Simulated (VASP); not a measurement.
# BAs in VASP: further runs

Runs on BAs. Level: r2SCAN. Tasks: single point.

Everything below comes from runs of VASP 6.6.1. Logs are shortened: lines on timing, memory, paths and dates and some standing lists are left out, and cuts for length are marked.

### Step 1. The cell of the first run

The cell holds a slab with vacuum, 6 atoms: a = 3.383 Å, b = 4.784 Å, c = 19.383 Å, α = 90.00°, β = 90.00°, γ = 90.00°.

### Step 2. Single point, r2SCAN

POSCAR

```
BAs
1.0
    3.3826927784      0.0000000000      0.0000000000
    0.0000000000      4.7838500046      0.0000000000
    0.0000000000      0.0000000000     19.3827000000
B As
3 3
Direct
    0.2500000000      0.0882587040      0.4306442592
    0.7500000000      0.6568427770      0.5000000641
    0.2500000000      0.0882592753      0.5693557481
    0.7500000000      0.8798589653      0.4028854367
    0.2500000000      0.4069207316      0.4999999140
    0.7500000000      0.8798595469      0.5971145779
```

INCAR.step1

```
SYSTEM = BAs
  PREC = Accurate
  ENCUT = 520
  ISMEAR = -1
  SIGMA = 0.1
  LREAL = .FALSE.
  LASPH = .TRUE.
  NELM = 100
  LDIPOL = .TRUE.
  IDIPOL = 3
  DIPOL = 0.5 0.5 0.500
  NBANDS = 21
  GGA = PE
  ALGO = Normal
  EDIFF = 1E-4
  LWAVE = .TRUE.
  LCHARG = .FALSE.
```

INCAR.step2

```
SYSTEM = BAs
  PREC = Accurate
  ENCUT = 520
  EDIFF = 1E-6
  ISMEAR = -1
  SIGMA = 0.1
  LREAL = .FALSE.
  LASPH = .TRUE.
  NELM = 100
  ALGO = Normal
  ISIF = 2
  LWAVE = .FALSE.
  LCHARG = .FALSE.
  LDIPOL = .TRUE.
  IDIPOL = 3
  DIPOL = 0.5 0.5 0.500
  METAGGA = R2SCAN
  LMIXTAU = .TRUE.
  NBANDS = 21
  ISTART = 1
```

KPOINTS

```
regular mesh
0
G
  10 7 1
  0 0 0
```

Potentials or basis: VASP PAW PBE potentials, release 64 (B, As).

Run with:

```sh
$ cat potpaw_PBE.64/B/POTCAR potpaw_PBE.64/As/POTCAR > POTCAR
$ cp INCAR.step1 INCAR
$ mpirun -np 1 vasp_std > vasp.out
$ cp INCAR.step2 INCAR
$ mpirun -np 1 vasp_std > vasp.out
```

OUTCAR:

```text
SYSTEM = BAs
   PREC = Accurate
   ENCUT = 520
   EDIFF = 1E-6
   ISMEAR = -1
   LREAL = .FALSE.
   LASPH = .TRUE.
   NELM = 100
   ISIF = 2
   METAGGA = R2SCAN
   ISTART = 1

 ion  position               nearest neighbor table
   1  0.250  0.088  0.431-   5 2.03   4 2.04   4 2.04
   2  0.750  0.657  0.500-   5 2.07   5 2.07   6 2.16   4 2.16
   3  0.250  0.088  0.569-   5 2.03   6 2.04   6 2.04
   4  0.750  0.880  0.403-   1 2.04   1 2.04   2 2.16
   5  0.250  0.407  0.500-   1 2.03   3 2.03   2 2.07   2 2.07
   6  0.750  0.880  0.597-   3 2.04   3 2.04   2 2.16

  LATTYP: Found a simple orthorhombic cell.
 ALAT       =     3.3826927784
 B/A-ratio  =     1.4142135624
 C/A-ratio  =     5.7299616813

  Lattice vectors:

 A1 = (   3.3826927784,   0.0000000000,   0.0000000000)
 A2 = (   0.0000000000,   4.7838500046,   0.0000000000)
 A3 = (   0.0000000000,   0.0000000000,  19.3827000000)

Analysis of symmetry for initial positions (statically):
=====================================================================
 Subroutine PRICEL returns:
 Original cell was already a primitive cell.

 Routine SETGRP: Setting up the symmetry group for a
 simple orthorhombic supercell.

 Subroutine GETGRP returns: Found  4 space group operations
 (whereof  2 operations were pure point group operations)
 out of a pool of  8 trial point group operations.

The static configuration has the point symmetry C_1h.
 The point group associated with its full space group is C_2v.

Analysis of symmetry for dynamics (positions and initial velocities):
=====================================================================
 Subroutine PRICEL returns:
 Original cell was already a primitive cell.

 Routine SETGRP: Setting up the symmetry group for a
 simple orthorhombic supercell.

 Subroutine GETGRP returns: Found  4 space group operations
 (whereof  2 operations were pure point group operations)
 out of a pool of  8 trial point group operations.

The dynamic configuration has the point symmetry C_1h.
 The point group associated with its full space group is C_2v.

 Subroutine INISYM returns: Found  4 space group operations
 (whereof  2 operations are pure point group operations),
 and found     1 'primitive' translations

----------------------------------------------------------------------------------------

                                     Primitive cell

  volume of cell :     313.6566

  direct lattice vectors                    reciprocal lattice vectors
     3.382692778  0.000000000  0.000000000     0.295622472  0.000000000  0.000000000
     0.000000000  4.783850005  0.000000000     0.000000000  0.209036654  0.000000000
     0.000000000  0.000000000 19.382700000     0.000000000  0.000000000  0.051592399

  length of vectors
     3.382692778  4.783850005 19.382700000     0.295622472  0.209036654  0.051592399

  position of ions in fractional coordinates (direct lattice)
     0.250000000  0.088258704  0.430644259
     0.750000000  0.656842777  0.500000064
     0.250000000  0.088259275  0.569355748
     0.750000000  0.879858965  0.402885437
     0.250000000  0.406920732  0.499999914
     0.750000000  0.879859547  0.597114578

  ion indices of the primitive-cell ions
   primitive index   ion index
                 1           1
                 2           2
                 3           3
                 4           4
                 5           5
                 6           6

----------------------------------------------------------------------------------------

 KPOINTS: regular mesh

Automatic generation of k-mesh.
 Grid dimensions read from file:
 generate k-points for:   10    7    1

 Generating k-lattice:

  Cartesian coordinates                     Fractional coordinates (reciprocal lattice)
     0.029562247  0.000000000  0.000000000     0.100000000  0.000000000  0.000000000
     0.000000000  0.029862379  0.000000000     0.000000000  0.142857143  0.000000000
     0.000000000  0.000000000  0.051592399     0.000000000  0.000000000  1.000000000

  Length of vectors
     0.029562247  0.029862379  0.051592399

  Shift w.r.t. Gamma in fractional coordinates (k-lattice)
     0.000000000  0.000000000  0.000000000

 Subroutine IBZKPT returns following result:
 ===========================================

 Found     24 irreducible k-points:

 Following reciprocal coordinates:
            Coordinates               Weight
  0.000000  0.000000  0.000000      1.000000
  0.100000  0.000000  0.000000      2.000000
  0.200000  0.000000  0.000000      2.000000
  0.300000  0.000000  0.000000      2.000000
  0.400000  0.000000  0.000000      2.000000
  0.500000  0.000000  0.000000      1.000000
[... 16 lines left out ...]
  0.400000  0.428571  0.000000      4.000000
  0.500000  0.428571  0.000000      2.000000
   k-points           NKPTS =     24   k-points in BZ     NKDIM =     24   number of bands    NBANDS=     21
   number of dos      NEDOS =    301   number of ions     NIONS =      6
   total plane-waves  NPLWV = 145152
   dimension x,y,z NGX =    28 NGY =   36 NGZ =  144
   dimension x,y,z NGXF=    56 NGYF=   72 NGZF=  288
   ions per type =               3   3
   NGX,Y,Z   is equivalent  to a cutoff of  13.76, 12.51, 12.35 a.u.
   NGXF,Y,Z  is equivalent  to a cutoff of  27.52, 25.02, 24.70 a.u.
 SYSTEM =  BAs
   PREC   = accura    normal or accurate (medium, high low for compatibility)
   ISTART =      1    job   : 0-new  1-cont  2-samecut
   ICHARG =      0    charge: 1-file 2-atom 10-const
   ISPIN  =      1    spin polarized calculation?
   LNONCOLLINEAR =      F non collinear calculations
   LSORBIT =      F    spin-orbit coupling
   LASPH  =      T    aspherical Exc in radial PAW
   ENCUT  =  520.0 eV  38.22 Ry    6.18 a.u.   6.29  8.89 36.04*2*pi/ulx,y,z
   NELM   =    100;   NELMIN=  2; NELMDL=  0     # of ELM steps
   EDIFF  = 0.1E-05   stopping-criterion for ELM
   LREAL  =      F    real-space projection
   EDIFFG = 0.1E-04   stopping-criterion for IOM
   NSW    =      0    number of steps for IOM
   IBRION =     -1    ionic relax: 0-MD 1-quasi-New 2-CG
   NFREE  =      0    steps in history (QN), initial steepest desc. (CG)
   ISIF   =      2    stress and relaxation
   ISYM   =      2    0-nonsym 1-usesym 2-fastsym
   POTIM  = 0.5000    time-step for ionic-motion
   TEBEG  =    0.0;   TEEND  =   0.0 temperature during run
   PSTRESS=    0.0 pullay stress
   NELECT =      24.0000    total number of electrons
   NUPDOWN=      -1.0000    fix difference up-down
   EMIN   =  10.00;   EMAX   =-10.00  energy-range for DOS
   EFERMI =   0.00;   METHOD = LEGACY
   ISMEAR =    -1;   SIGMA  =   0.10  broadening in eV -4-tet -1-fermi 0-gaus
   EFERMI_NEDOS =   21; number of points for ismear=-14 and -15
   IALGO  =     38    algorithm
   IMIX   =      4    mixing-type and parameters
     AMIX     =   0.40;   BMIX     =  1.00
     AMIX_MAG =   1.60;   BMIX_MAG =  1.00
  volume/ion in A,a.u.               =      52.28       352.78
  Fermi-wavevector in a.u.,A,eV,Ry     =   0.695014  1.313387  6.572226  0.483045
  Thomas-Fermi vector in A             =   1.777669
   LORBIT       =      0    0 simple, 1 ext, 2 COOP (PROOUT), +10 PAW based schemes
   METAGGA = R2SCAN    functional components
   LHFCALC =     F    Hartree Fock is set to
   AEXX    =    0.0000 exact exchange contribution
   IVDW    =     0    specifies the selected vdW correction
   LEPSILON=     F    determine dielectric tensor
   LRPA    =     F    only Hartree local field effects (RPA)
 non-spin polarized calculation
  energy-cutoff  :      520.00
  volume of cell :      313.66
 maximum number of plane-waves:      8484
 NGX is ok and might be reduce to    28
   NGX = 13   NGY = 17   NGZ = 73

 number of electron      24.0000002 magnetization

 dipolmoment           0.000000      0.000000      0.000005 electrons x Angstroem

 Free energy of the ion-electron system (eV)
  ---------------------------------------------------
  ext. energy  EPLUGINS =         0.00000000
  ---------------------------------------------------
  free energy    TOTEN  =       -63.48432289 eV

  energy without entropy =      -63.45314571  energy(sigma->0) =      -63.46873430

 E-fermi :  -2.7603     XC(G=0):  -3.6474

 val. band max:       -2.7708264946   @ k =   0.0000   0.0000   0.0000
 cond. band min:      -2.6328187582   @ k =   0.4000   0.0000   0.0000
 fundamental gap:      0.1380077364
 Fermi energy:        -2.7602827832

 k-point     1 :       0.0000    0.0000    0.0000
  band No.  band energies     occupation
      1     -17.3554      2.00000
      2     -14.9819      2.00000
      3     -13.7971      2.00000
      4     -10.4703      2.00000
      5      -7.4315      2.00000
      6      -7.1174      2.00000
[... 13 lines left out ...]
     20       2.9563      0.00000
     21       3.1203      0.00000

 k-point     2 :       0.1000    0.0000    0.0000
  band No.  band energies     occupation
      1     -17.2437      2.00000
      2     -14.8721      2.00000
      3     -13.7275      2.00000
      4     -10.4390      2.00000
      5      -7.4517      2.00000
      6      -7.0320      2.00000
[... 13 lines left out ...]
     20       3.0821      0.00000
     21       3.2823      0.00000

 k-point     3 :       0.2000    0.0000    0.0000
  band No.  band energies     occupation
      1     -16.9133      2.00000
      2     -14.5497      2.00000
      3     -13.5652      2.00000
      4     -10.4046      2.00000
      5      -7.7517      2.00000
      6      -7.5887      2.00000
[... 13 lines left out ...]
     20       3.4181      0.00000
     21       3.6121      0.00000
[... 457 lines left out ...]
 k-point    23 :       0.4000    0.4286    0.0000
  band No.  band energies     occupation
      1     -15.1115      2.00000
      2     -14.2322      2.00000
      3     -13.3344      2.00000
      4     -10.7663      2.00000
      5     -10.1021      2.00000
      6      -9.5651      2.00000
[... 13 lines left out ...]
     20       4.4198      0.00000
     21       4.4761      0.00000

 k-point    24 :       0.5000    0.4286    0.0000
  band No.  band energies     occupation
      1     -14.8699      2.00000
      2     -13.9583      2.00000
      3     -13.0394      2.00000
      4     -11.1987      2.00000
      5     -10.5314      2.00000
      6      -9.9930      2.00000
[... 13 lines left out ...]
     20       3.9936      0.00000
     21       4.3478      0.00000

------------------------ aborting loop because EDIFF is reached ----------------------------------------

 vacuum level on the upper side and lower side of the slab       (xc-potential included)         0.002         0.002

  FORCE on cell =-STRESS in cart. coord.  units (eV):
  Direction    XX          YY          ZZ          XY          YZ          ZX
  --------------------------------------------------------------------------------------
  -------------------------------------------------------------------------------------
  Total       -2.6560666     -1.1889324      0.1074359      0.0000000      0.0000000      0.0000000
  in kB      -13.5673541     -6.0731411      0.5487892      0.0000000      0.0000000      0.0000000
  external PRESSURE =      -6.3639020 kB  Pullay stress =       0.0000000 kB

 VOLUME and BASIS-vectors are now :
 -----------------------------------------------------------------------------
  energy-cutoff  :      520.00
  volume of cell :      313.66
      direct lattice vectors                 reciprocal lattice vectors
     3.382692778  0.000000000  0.000000000     0.295622472  0.000000000  0.000000000
     0.000000000  4.783850005  0.000000000     0.000000000  0.209036654  0.000000000
     0.000000000  0.000000000 19.382700000     0.000000000  0.000000000  0.051592399

 POSITION                                       TOTAL-FORCE (eV/Angst)
 -----------------------------------------------------------------------------------
      0.84567      0.42222      8.34705         0.000000      0.011971     -0.000808
      2.53702      3.14224      9.69135        -0.000000     -0.008714      0.000000
      0.84567      0.42222     11.03565         0.000000      0.011971      0.000808
      2.53702      4.20911      7.80901        -0.000000     -0.018181     -0.034211
      0.84567      1.94665      9.69135        -0.000000      0.021135      0.000000
      2.53702      4.20912     11.57369         0.000000     -0.018181      0.034211
 -----------------------------------------------------------------------------------
    total drift:                                0.000000     -0.000105      0.000396

  FREE ENERGIE OF THE ION-ELECTRON SYSTEM (eV)
  ---------------------------------------------------
  free  energy   TOTEN  =       -63.4843228917 eV

  energy  without entropy=      -63.4531457098  energy(sigma->0) =      -63.46873430

 vacuum level on the upper side and lower side of the slab         2.867         2.867
```

It took 7.7 min on 1 thread of AMD EPYC 9R45 (Zen 5), shared host; peak memory 0.44 GiB.

Results:

```
Free energy            : -63.4843 eV
Largest force          : 0.039 eV/Å
Band gap on the k mesh : zero (bands 12 and 13 overlap by 0.30 eV)
```

Forces in eV/Å, atoms in the order of the input:
```
B    0.000  0.012 -0.001
B    0.000 -0.009  0.000
B    0.000  0.012  0.001
As   0.000 -0.018 -0.034
As   0.000  0.021  0.000
As   0.000 -0.018  0.034
```

Caveat: the PAW data sets were made with another functional, which shifts forces and pressure a little.

### Step 3. Single point, r2SCAN

POSCAR is that of step 2.

INCAR.step1

```
ALGO = Normal
DIPOL = 0.5 0.5 0.500
EDIFF = 1E-4
ENCUT = 520
GGA = PE
IDIPOL = 3
ISMEAR = -1
LASPH = True
LCHARG = False
LDIPOL = True
LREAL = False
LWAVE = True
NBANDS = 21
NELM = 100
PREC = Accurate
SIGMA = 0.1
```

INCAR.step2

```
ALGO = Normal
DIPOL = 0.5 0.5 0.500
EDIFF = 1E-6
ENCUT = 520
IDIPOL = 3
ISIF = 2
ISMEAR = -1
ISTART = 1
LASPH = True
LCHARG = False
LDIPOL = True
LMIXTAU = True
LREAL = False
LWAVE = False
METAGGA = R2SCAN
NBANDS = 21
NELM = 100
PREC = Accurate
SIGMA = 0.1
```

KPOINTS

```
k-points
0
Gamma
  10 7 1
```

Potentials or basis: VASP PAW PBE potentials, release 64 (B, As).

Run with:

```sh
$ cat potpaw_PBE.64/B/POTCAR potpaw_PBE.64/As/POTCAR > POTCAR
$ cp INCAR.step1 INCAR
$ mpirun -np 1 vasp_std > vasp.out
$ cp INCAR.step2 INCAR
$ mpirun -np 1 vasp_std > vasp.out
```

OUTCAR:

```text
EDIFF = 1E-6
   ENCUT = 520
   ISIF = 2
   ISMEAR = -1
   ISTART = 1
   LASPH = True
   LREAL = False
   METAGGA = R2SCAN
   NELM = 100
   PREC = Accurate

 ion  position               nearest neighbor table
   1  0.250  0.088  0.431-   5 2.03   4 2.04   4 2.04
   2  0.750  0.657  0.500-   5 2.07   5 2.07   6 2.16   4 2.16
   3  0.250  0.088  0.569-   5 2.03   6 2.04   6 2.04
   4  0.750  0.880  0.403-   1 2.04   1 2.04   2 2.16
   5  0.250  0.407  0.500-   1 2.03   3 2.03   2 2.07   2 2.07
   6  0.750  0.880  0.597-   3 2.04   3 2.04   2 2.16

  LATTYP: Found a simple orthorhombic cell.
 ALAT       =     3.3826927784
 B/A-ratio  =     1.4142135624
 C/A-ratio  =     5.7299616813

[... 782 lines left out ...]
  Total       -2.6560666     -1.1889324      0.1074359      0.0000000      0.0000000      0.0000000
  in kB      -13.5673541     -6.0731411      0.5487892      0.0000000      0.0000000      0.0000000
  external PRESSURE =      -6.3639020 kB  Pullay stress =       0.0000000 kB

 VOLUME and BASIS-vectors are now :
 -----------------------------------------------------------------------------
  energy-cutoff  :      520.00
  volume of cell :      313.66
      direct lattice vectors                 reciprocal lattice vectors
     3.382692778  0.000000000  0.000000000     0.295622472  0.000000000  0.000000000
     0.000000000  4.783850005  0.000000000     0.000000000  0.209036654  0.000000000
     0.000000000  0.000000000 19.382700000     0.000000000  0.000000000  0.051592399

 POSITION                                       TOTAL-FORCE (eV/Angst)
 -----------------------------------------------------------------------------------
      0.84567      0.42222      8.34705         0.000000      0.011971     -0.000808
      2.53702      3.14224      9.69135        -0.000000     -0.008714      0.000000
      0.84567      0.42222     11.03565         0.000000      0.011971      0.000808
      2.53702      4.20911      7.80901        -0.000000     -0.018181     -0.034211
      0.84567      1.94665      9.69135        -0.000000      0.021135      0.000000
      2.53702      4.20912     11.57369         0.000000     -0.018181      0.034211
 -----------------------------------------------------------------------------------
    total drift:                                0.000000     -0.000105      0.000396

  FREE ENERGIE OF THE ION-ELECTRON SYSTEM (eV)
  ---------------------------------------------------
  free  energy   TOTEN  =       -63.4843228917 eV

  energy  without entropy=      -63.4531457098  energy(sigma->0) =      -63.46873430

 vacuum level on the upper side and lower side of the slab         2.867         2.867
```

OUTCAR.step1:

```text
EDIFF = 1E-4
   ENCUT = 520
   GGA = PE
   ISMEAR = -1
   LASPH = True
   LREAL = False
   NELM = 100
   PREC = Accurate

[... 814 lines left out ...]
      0.84567      1.94665      9.69135         0.000000      0.097339     -0.000000
      2.53702      4.20912     11.57369        -0.000000     -0.088251      0.217389
 -----------------------------------------------------------------------------------
    total drift:                                0.000000      0.001100      0.000317

  FREE ENERGIE OF THE ION-ELECTRON SYSTEM (eV)
  ---------------------------------------------------
  free  energy   TOTEN  =       -31.2354438030 eV

  energy  without entropy=      -31.1913676931  energy(sigma->0) =      -31.21340575

 vacuum level on the upper side and lower side of the slab         2.875         2.875
```

Wall time 8.6 min (1 thread of AMD EPYC 9R45 (Zen 5), shared host); peak memory 0.44 GiB.

Results:

- Free energy: -63.4843 eV
- Largest force: 0.039 eV/Å
- Band gap on the k mesh: zero (bands 12 and 13 overlap by 0.30 eV)

Forces on the atoms (eV/Å):
```
B    0.000  0.012 -0.001
B    0.000 -0.009  0.000
B    0.000  0.012  0.001
As   0.000 -0.018 -0.034
As   0.000  0.021  0.000
As   0.000 -0.018  0.034
```

Caveat: the PAW data sets were made with another functional, which shifts forces and pressure a little.

The gap in the log of VASP goes by the Fermi energy; the results here count the filled bands.